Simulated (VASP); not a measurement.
TiNb, 2 atoms in the cell. The typed cell holds 2 atoms: a = 2.871 Å, b = 2.827 Å, c = 4.665 Å, α = 89.01°, β = 91.12°, γ = 110.40°. 

* Program: VASP 6.6.1
* Task: single point
* Functional: PBEsol
* Potentials or basis: VASP PAW PBE potentials, release 64 (Ti_sv, Nb_sv)
* Cutoff: 520 eV
* k mesh: 7 × 7 × 4
* Occupations: fermi-dirac, width 0.1 eV
* Spin: no spin polarisation
* Dipole correction: no
* Further INCAR settings: ALGO = Normal; EDIFF = 1e-06; NBANDS = 20

Potentials or basis: VASP PAW PBE potentials, release 64 (Ti_sv, Nb_sv).

Command:

```bash
$ cat potpaw_PBE.64/Ti_sv/POTCAR potpaw_PBE.64/Nb_sv/POTCAR > POTCAR
$ mpirun -np 1 vasp_std > vasp.out
```

Hardware: 1 thread of Intel Xeon 8259CL (shared host).

**Question.** Estimate the wall time of this run.

**Answer.** Run time: 110 s on 1 thread of Intel Xeon 8259CL, with other jobs on the host, peak memory 0.21 GiB. Counts: scf iterations 15, k points 99.
